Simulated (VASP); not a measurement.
# FeNi3 (Pm-3m) in VASP: further runs

FeNi3 is run at these levels: PBE; tasks: single point.

Program: VASP 6.6.1. These are calculated values, not measurements. Logs are shortened: lines on timing, memory, paths and dates and some standing lists are left out, and cuts for length are marked.

### 1 The cell of the first run

The structure is cubic, space group Pm-3m (No. 221). The conventional cell has a = 3.685 Å, b = 3.685 Å, c = 3.685 Å, α = 90.00°, β = 90.00°, γ = 90.00°. Within 3.4 Å of Fe (site symmetry m-3m) lie 12 Ni at 2.61 Å. Within 3.4 Å of Ni (site symmetry 4/mmm) lie 4 Fe at 2.61 Å and 8 Ni at 2.61 Å.

### 2 Single point, PBE, collinear spin, ferromagnetic start (equal strain along all axes, cell held: +4.0 %)

INCAR

```
SYSTEM = FeNi3
  ALGO = Normal
  EDIFF = 1E-7
  ENCUT = 520
  GGA = PE
  ISIF = 2
  ISMEAR = 0
  ISPIN = 2
  LASPH = .TRUE.
  LCHARG = .FALSE.
  LMAXMIX = 4
  LORBIT = 11
  LREAL = .FALSE.
  LWAVE = .FALSE.
  MAGMOM = 3.2 0.75 0.75 0.75
  NBANDS = 31
  NELM = 150
  PREC = Accurate
  SIGMA = 0.1
```

KPOINTS

```
k-points
0
G
  12 12 12
  0 0 0
```

POSCAR

```
FeNi3
1.0
    3.6854529287      0.0000000000      0.0000000000
    0.0000000000      3.6854529287      0.0000000000
    0.0000000000      0.0000000000      3.6854529287
Fe Ni
1 3
Direct
    0.0000000000      0.0000000000      0.0000000000
    0.0000000000      0.5000000000      0.5000000000
    0.5000000000      0.5000000000      0.0000000000
    0.5000000000      0.0000000000      0.5000000000
```

Potentials or basis: VASP PAW PBE potentials, release 64 (Fe, Ni).

Run with:

```console
$ cat potpaw_PBE.64/Fe/POTCAR potpaw_PBE.64/Ni/POTCAR > POTCAR
$ mpirun -np 1 vasp_std > vasp.out
```

OUTCAR:

```text
SYSTEM = FeNi3
   EDIFF = 1E-7
   ENCUT = 520
   GGA = PE
   ISIF = 2
   ISMEAR = 0
   ISPIN = 2
   LASPH = .TRUE.
   LORBIT = 11
   LREAL = .FALSE.
   NELM = 150
   PREC = Accurate

 ion  position               nearest neighbor table
   1  0.000  0.000  0.000-   2 2.61   3 2.61   4 2.61   2 2.61   4 2.61   2 2.61   3 2.61   2 2.61
                             3 2.61   4 2.61   4 2.61   3 2.61
   2  0.000  0.500  0.500-   1 2.61   3 2.61   4 2.61   1 2.61   3 2.61   1 2.61   4 2.61   1 2.61
                             3 2.61   4 2.61   3 2.61   4 2.61
   3  0.500  0.500  0.000-   1 2.61   2 2.61   4 2.61   2 2.61   4 2.61   1 2.61   4 2.61   4 2.61
                             1 2.61   2 2.61   2 2.61   1 2.61
   4  0.500  0.000  0.500-   1 2.61   2 2.61   3 2.61   1 2.61   3 2.61   2 2.61   3 2.61   3 2.61
                             1 2.61   2 2.61   1 2.61   2 2.61

  LATTYP: Found a simple cubic cell.
 ALAT       =     3.6854529287

  Lattice vectors:

 A1 = (   3.6854529287,   0.0000000000,   0.0000000000)
 A2 = (   0.0000000000,   3.6854529287,   0.0000000000)
 A3 = (   0.0000000000,   0.0000000000,   3.6854529287)

Analysis of symmetry for initial positions (statically):
=====================================================================
 Subroutine PRICEL returns:
 Original cell was already a primitive cell.

 Routine SETGRP: Setting up the symmetry group for a
 simple cubic supercell.

 Subroutine GETGRP returns: Found 48 space group operations
 (whereof 48 operations were pure point group operations)
 out of a pool of 48 trial point group operations.

The static configuration has the point symmetry O_h .

Analysis of symmetry for dynamics (positions and initial velocities):
=====================================================================
 Subroutine PRICEL returns:
 Original cell was already a primitive cell.

 Routine SETGRP: Setting up the symmetry group for a
 simple cubic supercell.

 Subroutine GETGRP returns: Found 48 space group operations
 (whereof 48 operations were pure point group operations)
 out of a pool of 48 trial point group operations.

The dynamic configuration has the point symmetry O_h .

Analysis of structural, dynamic, and magnetic symmetry:
=====================================================================
 Subroutine PRICEL returns:
 Original cell was already a primitive cell.

 Routine SETGRP: Setting up the symmetry group for a
 simple cubic supercell.

 Subroutine GETGRP returns: Found 48 space group operations
 (whereof 48 operations were pure point group operations)
 out of a pool of 48 trial point group operations.

The overall configuration has the point symmetry O_h .
[... 133 lines left out ...]
   LRPA    =     F    only Hartree local field effects (RPA)
 spin polarized calculation
 Gauss-broadening in eV      SIGMA  =   0.10
  energy-cutoff  :      520.00
  volume of cell :       50.06
 maximum number of plane-waves:      1376
 NGX is ok and might be reduce to    28
   NGX = 13   NGY = 13   NGZ = 13

 number of electron      37.9999964 magnetization       4.9626904

 Free energy of the ion-electron system (eV)
  ---------------------------------------------------
  ext. energy  EPLUGINS =         0.00000000
  ---------------------------------------------------
  free energy    TOTEN  =       -24.67417152 eV

  energy without entropy =      -24.65524758  energy(sigma->0) =      -24.66470955

 E-fermi :   7.1518     XC(G=0): -12.4818

 val. band max:        7.1495380738   @ k =   0.3333   0.1667   0.0000
 cond. band min:       7.1520821605   @ k =   0.4167   0.1667   0.1667
 fundamental gap:      0.0025440867
 Fermi energy:         7.1517627524

 spin component 1

 k-point     1 :       0.0000    0.0000    0.0000
  band No.  band energies     occupation
      1      -1.1690      1.00000
      2       2.4134      1.00000
      3       2.4134      1.00000
      4       3.0673      1.00000
      5       3.0673      1.00000
      6       3.0673      1.00000
[... 805 lines left out ...]
     30      19.6270      0.00000
     31      20.6556      0.00000

 [... further k-points ...]

 spin component 2

 k-point     1 :       0.0000    0.0000    0.0000
  band No.  band energies     occupation
      1      -1.1421      1.00000
      2       3.5547      1.00000
      3       3.5621      1.00000
      4       3.5621      1.00000
      5       4.1781      1.00000
      6       4.1781      1.00000
[... 805 lines left out ...]
     30      19.9363      0.00000
     31      21.0070      0.00000

 [... further k-points ...]

------------------------ aborting loop because EDIFF is reached ----------------------------------------

  FORCE on cell =-STRESS in cart. coord.  units (eV):
  Direction    XX          YY          ZZ          XY          YZ          ZX
  --------------------------------------------------------------------------------------
  -------------------------------------------------------------------------------------
  Total       -5.3311632     -5.3311632     -5.3311632      0.0000000      0.0000000     -0.0000000
  in kB     -170.6317944   -170.6317944   -170.6317944      0.0000000      0.0000000     -0.0000000
  external PRESSURE =    -170.6317944 kB  Pullay stress =       0.0000000 kB

 VOLUME and BASIS-vectors are now :
 -----------------------------------------------------------------------------
  energy-cutoff  :      520.00
  volume of cell :       50.06
      direct lattice vectors                 reciprocal lattice vectors
     3.685452929  0.000000000  0.000000000     0.271337070  0.000000000  0.000000000
     0.000000000  3.685452929  0.000000000     0.000000000  0.271337070  0.000000000
     0.000000000  0.000000000  3.685452929     0.000000000  0.000000000  0.271337070

 POSITION                                       TOTAL-FORCE (eV/Angst)
 -----------------------------------------------------------------------------------
      0.00000      0.00000      0.00000         0.000000      0.000000      0.000000
      0.00000      1.84273      1.84273         0.000000      0.000000      0.000000
      1.84273      1.84273      0.00000         0.000000      0.000000      0.000000
      1.84273      0.00000      1.84273         0.000000      0.000000      0.000000
 -----------------------------------------------------------------------------------
    total drift:                                0.000000      0.000000      0.000000

  FREE ENERGIE OF THE ION-ELECTRON SYSTEM (eV)
  ---------------------------------------------------
  free  energy   TOTEN  =       -24.6741715161 eV

  energy  without entropy=      -24.6552475789  energy(sigma->0) =      -24.66470955

 total charge

# of ion       s       p       d       tot
------------------------------------------
    1        0.432   0.416   6.031   6.879
    2        0.458   0.415   8.281   9.153
    3        0.458   0.415   8.281   9.153
    4        0.458   0.415   8.281   9.153
--------------------------------------------------
tot          1.805   1.660  30.875  34.339

 magnetization (x)

# of ion       s       p       d       tot
------------------------------------------
    1        0.015   0.000   3.023   3.038
    2       -0.015  -0.041   0.724   0.669
    3       -0.015  -0.041   0.724   0.669
    4       -0.015  -0.041   0.724   0.669
--------------------------------------------------
tot         -0.031  -0.121   5.196   5.044
```

OSZICAR:

```text
N       E                     dE             d eps       ncg     rms          rms(c)
DAV:   1     0.242293740556E+03    0.24229E+03   -0.16722E+04 10832   0.166E+03
DAV:   2    -0.131642909521E+02   -0.25546E+03   -0.24088E+03 10430   0.312E+02
DAV:   3    -0.286711229866E+02   -0.15507E+02   -0.14699E+02 11613   0.102E+02
[... 10 lines left out ...]
DAV:  14    -0.246742214671E+02   -0.10067E-03   -0.59758E-04 15997   0.307E-01    0.131E-01
DAV:  15    -0.246741712074E+02    0.50260E-04   -0.13288E-04 13532   0.232E-01    0.297E-02
DAV:  16    -0.246741728919E+02   -0.16845E-05   -0.16332E-05 15417   0.781E-02    0.391E-02
DAV:  17    -0.246741720481E+02    0.84384E-06   -0.41624E-06 13517   0.479E-02    0.124E-02
DAV:  18    -0.246741714791E+02    0.56902E-06   -0.17451E-06 15263   0.225E-02    0.155E-03
DAV:  19    -0.246741715161E+02   -0.36996E-07   -0.33321E-07  9059   0.550E-03
   1 F= -.24674172E+02 E0= -.24664710E+02  d E =-.189239E-01  mag=     4.9627
```

stdout:

```text
POSCAR found type information on POSCAR FeNi
 POSCAR found :  2 types and       4 ions
 scaLAPACK will be used
 LDA part: xc-table for (Slater+PW92), standard interpolation
 POSCAR, INCAR and KPOINTS ok, starting setup
 FFT: planning ... GRIDC
 FFT: planning ... GRID_SOFT
 FFT: planning ... GRID
 WAVECAR not read
 entering main loop
```

Wall time 4.2 min (1 thread of Intel Xeon Platinum 8259CL at 2.50GHz (Skylake/Cascade Lake), shared host); peak memory 0.31 GiB.

Results:

- Free energy: -24.6742 eV
- Pressure: -17.1 GPa
- Net moment: 4.96 μB per cell
- Site moments: Fe +3.04; Ni +0.67 μB
- Valence electrons inside the program's atomic spheres: Fe 6.88; Ni 9.15

Caveat: the cell differs from its parent crystal (equal strain along all axes, cell held: +4.0 %).

### 3 Single point, PBE, collinear spin, ferromagnetic start

This run uses another cell than the first one, of 10.81 Å³/atom, 0.864 times its volume.

INCAR

```
SYSTEM = FeNi3
ALGO = Normal
EDIFF = 1E-7
ENCUT = 520
GGA = PE
ISIF = 2
ISMEAR = 0
ISPIN = 2
LASPH = .True.
LCHARG = .False.
LMAXMIX = 4
LORBIT = 11
LREAL = .False.
LWAVE = .False.
MAGMOM = 4 2 2 2
NBANDS = 31
NELM = 150
PREC = Accurate
SIGMA = 0.1
```

KPOINTS

```
k-points
0
Gamma
  6 6 6
  0 0 0
```

POSCAR

```
FeNi3
1.0
    3.5104168167      0.0000000000      0.0000000000
    0.0000000000      3.5104168167      0.0000000000
    0.0000000000      0.0000000000      3.5104168167
Fe Ni
1 3
Direct
    0.0000000000      0.0000000000      0.0000000000
    0.0000000000      0.5000000000      0.5000000000
    0.5000000000      0.5000000000      0.0000000000
    0.5000000000      0.0000000000      0.5000000000
```

Potentials or basis: VASP PAW PBE potentials, release 64 (Fe, Ni).

Run with:

```console
$ cat potpaw_PBE.64/Fe/POTCAR potpaw_PBE.64/Ni/POTCAR > POTCAR
$ mpirun -np 1 vasp_std > vasp.out
```

It took 59 s on 1 thread of Intel Xeon Platinum 8259CL at 2.50GHz (Skylake/Cascade Lake), shared host; peak memory 0.19 GiB.

The run converged. Its results:

```yaml
Free_energy: -24.9950 eV
Pressure: 6.1 GPa
Net_moment: 4.86 μB per cell
Site_moments: Fe +2.89; Ni +0.66 μB
Valence_electrons_inside_the_program's_atomic_spheres: Fe 7.15; Ni 9.39
```

Levels at points of the mesh, in eV from the Fermi level:
Spin up:
```tsv
k point	band 18	band 19	band 20	band 21	band 22	band 23	band 24	band 25
(0.00, 0.00, 0.00)	-0.68	-0.64	-0.64	-0.64	2.29	2.29	2.29	9.12
(0.50, 0.00, 0.00)	-1.59	-1.41	-1.08	-0.68	-0.64	7.67	7.67	7.70
(0.50, 0.50, 0.00)	-1.73	-1.57	-1.52	0.78	0.78	0.86	0.88	11.38
(0.50, 0.50, 0.50)	-0.82	-0.82	-0.82	-0.52	-0.52	-0.52	-0.42	5.64
```
Spin down:
```csv
k point,band 13,band 14,band 15,band 16,band 17,band 18,band 19,band 20,band 21,band 22
"(0.00, 0.00, 0.00)",0.02,0.32,0.32,0.32,1.04,1.04,1.31,1.31,1.31,2.33
"(0.50, 0.00, 0.00)",-0.97,-0.97,-0.87,-0.40,-0.12,-0.12,0.32,0.54,0.65,1.29
"(0.50, 0.50, 0.00)",-1.25,-1.25,-1.23,-0.82,-0.67,0.18,0.18,0.41,1.48,1.48
"(0.50, 0.50, 0.50)",-0.53,-0.47,-0.47,-0.47,0.09,0.09,0.09,0.84,0.84,0.84
```

### 4 Single point, PBE, collinear spin, ferromagnetic start (equal strain along all axes, cell held: +2.0 %)

INCAR

```
  PREC = Accurate
  ENCUT = 520
  EDIFF = 1E-7
  ISMEAR = 0
  SIGMA = 0.1
  LREAL = F
  LASPH = T
  NELM = 150
  ALGO = Normal
  ISIF = 2
  LWAVE = F
  LCHARG = T
  ISPIN = 2
  MAGMOM = 3.2 0.75 0.75 0.75
  LORBIT = 11
  LMAXMIX = 4
  GGA = PE
  LELF = T
  LVHAR = T
  NBANDS = 31
```

KPOINTS

```
regular mesh
0
Gamma
  12 12 12
```

POSCAR

```
FeNi3
1.0
    3.6145788340      0.0000000000      0.0000000000
    0.0000000000      3.6145788340      0.0000000000
    0.0000000000      0.0000000000      3.6145788340
Fe Ni
1 3
Direct
    0.0000000000      0.0000000000      0.0000000000
    0.0000000000      0.5000000000      0.5000000000
    0.5000000000      0.5000000000      0.0000000000
    0.5000000000      0.0000000000      0.5000000000
```

Potentials or basis: VASP PAW PBE potentials, release 64 (Fe, Ni).

Run with:

```console
$ cat potpaw_PBE.64/Fe/POTCAR potpaw_PBE.64/Ni/POTCAR > POTCAR
$ mpirun -np 1 vasp_std > vasp.out
```

OUTCAR:

```text
PREC = Accurate
   ENCUT = 520
   EDIFF = 1E-7
   ISMEAR = 0
   LREAL = F
   LASPH = T
   NELM = 150
   ISIF = 2
   ISPIN = 2
   LORBIT = 11
   GGA = PE

 ion  position               nearest neighbor table
   1  0.000  0.000  0.000-   2 2.56   3 2.56   4 2.56   2 2.56   4 2.56   2 2.56   3 2.56   2 2.56
                             3 2.56   4 2.56   4 2.56   3 2.56
   2  0.000  0.500  0.500-   1 2.56   3 2.56   4 2.56   1 2.56   3 2.56   1 2.56   4 2.56   1 2.56
                             3 2.56   4 2.56   3 2.56   4 2.56
   3  0.500  0.500  0.000-   1 2.56   2 2.56   4 2.56   2 2.56   4 2.56   1 2.56   4 2.56   4 2.56
                             1 2.56   2 2.56   2 2.56   1 2.56
   4  0.500  0.000  0.500-   1 2.56   2 2.56   3 2.56   1 2.56   3 2.56   2 2.56   3 2.56   3 2.56
                             1 2.56   2 2.56   1 2.56   2 2.56

  LATTYP: Found a simple cubic cell.
 ALAT       =     3.6145788340

  Lattice vectors:

 A1 = (   3.6145788340,   0.0000000000,   0.0000000000)
 A2 = (   0.0000000000,   3.6145788340,   0.0000000000)
 A3 = (   0.0000000000,   0.0000000000,   3.6145788340)

Analysis of symmetry for initial positions (statically):
=====================================================================
 Subroutine PRICEL returns:
 Original cell was already a primitive cell.

 Routine SETGRP: Setting up the symmetry group for a
 simple cubic supercell.

 Subroutine GETGRP returns: Found 48 space group operations
 (whereof 48 operations were pure point group operations)
 out of a pool of 48 trial point group operations.

The static configuration has the point symmetry O_h .

Analysis of symmetry for dynamics (positions and initial velocities):
=====================================================================
 Subroutine PRICEL returns:
 Original cell was already a primitive cell.

 Routine SETGRP: Setting up the symmetry group for a
 simple cubic supercell.

[... 169 lines left out ...]
  energy without entropy =      -24.90090972  energy(sigma->0) =      -24.90932385

 E-fermi :   7.8399     XC(G=0): -12.8087

 val. band max:        7.8353048518   @ k =   0.4167   0.0000   0.0000
 cond. band min:       7.8403698476   @ k =   0.5000   0.0833   0.0833
 fundamental gap:      0.0050649958
 Fermi energy:         7.8399329138

 spin component 1

 k-point     1 :       0.0000    0.0000    0.0000
  band No.  band energies     occupation
      1      -0.8479      1.00000
      2       2.8418      1.00000
      3       2.8418      1.00000
      4       3.5377      1.00000
      5       3.5377      1.00000
      6       3.5377      1.00000
[... 805 lines left out ...]
     30      20.8797      0.00000
     31      21.9161      0.00000

 [... further k-points ...]

 spin component 2

 k-point     1 :       0.0000    0.0000    0.0000
  band No.  band energies     occupation
      1      -0.8139      1.00000
      2       3.9332      1.00000
      3       3.9332      1.00000
      4       3.9333      1.00000
      5       4.5881      1.00000
      6       4.5881      1.00000
[... 805 lines left out ...]
     30      21.1983      0.00000
     31      22.2837      0.00000

 [... further k-points ...]

------------------------ aborting loop because EDIFF is reached ----------------------------------------

  FORCE on cell =-STRESS in cart. coord.  units (eV):
  Direction    XX          YY          ZZ          XY          YZ          ZX
  --------------------------------------------------------------------------------------
  -------------------------------------------------------------------------------------
  Total       -2.9574706     -2.9574706     -2.9574706      0.0000000      0.0000000     -0.0000000
  in kB     -100.3362613   -100.3362613   -100.3362613      0.0000000      0.0000000     -0.0000000
  external PRESSURE =    -100.3362613 kB  Pullay stress =       0.0000000 kB

 VOLUME and BASIS-vectors are now :
 -----------------------------------------------------------------------------
  energy-cutoff  :      520.00
  volume of cell :       47.23
      direct lattice vectors                 reciprocal lattice vectors
     3.614578834  0.000000000  0.000000000     0.276657405  0.000000000  0.000000000
     0.000000000  3.614578834  0.000000000     0.000000000  0.276657405  0.000000000
     0.000000000  0.000000000  3.614578834     0.000000000  0.000000000  0.276657405

 POSITION                                       TOTAL-FORCE (eV/Angst)
 -----------------------------------------------------------------------------------
      0.00000      0.00000      0.00000         0.000000      0.000000      0.000000
      0.00000      1.80729      1.80729         0.000000      0.000000      0.000000
      1.80729      1.80729      0.00000         0.000000      0.000000      0.000000
      1.80729      0.00000      1.80729         0.000000      0.000000      0.000000
 -----------------------------------------------------------------------------------
    total drift:                                0.000000      0.000000      0.000000

  FREE ENERGIE OF THE ION-ELECTRON SYSTEM (eV)
  ---------------------------------------------------
  free  energy   TOTEN  =       -24.9177379884 eV

  energy  without entropy=      -24.9009097161  energy(sigma->0) =      -24.90932385

 total charge

# of ion       s       p       d       tot
------------------------------------------
    1        0.452   0.457   6.068   6.976
    2        0.479   0.460   8.300   9.239
    3        0.479   0.460   8.300   9.239
    4        0.479   0.460   8.300   9.239
--------------------------------------------------
tot          1.889   1.836  30.968  34.693

 magnetization (x)

# of ion       s       p       d       tot
------------------------------------------
    1        0.013   0.001   2.957   2.971
    2       -0.016  -0.042   0.702   0.645
    3       -0.016  -0.042   0.702   0.645
    4       -0.016  -0.042   0.702   0.645
--------------------------------------------------
tot         -0.034  -0.124   5.063   4.906
```

stdout:

```text
POSCAR found type information on POSCAR FeNi
 POSCAR found :  2 types and       4 ions
 scaLAPACK will be used
 LDA part: xc-table for (Slater+PW92), standard interpolation
 POSCAR, INCAR and KPOINTS ok, starting setup
 FFT: planning ... GRIDC
 FFT: planning ... GRID_SOFT
 FFT: planning ... GRID
 WAVECAR not read
 entering main loop
```

Wall time 4.6 min (1 thread of Intel Xeon Platinum 8259CL at 2.50GHz (Skylake/Cascade Lake), shared host); peak memory 0.3 GiB.

What came out:

```
Free energy                                           : -24.9177 eV
Pressure                                              : -10.0 GPa
Net moment                                            : 4.85 μB per cell
Site moments                                          : Fe +2.97; Ni +0.65 μB
Valence electrons inside the program's atomic spheres : Fe 6.98; Ni 9.24
```

Caveat: the cell differs from its parent crystal (equal strain along all axes, cell held: +2.0 %).

[end of part 1 of 2]
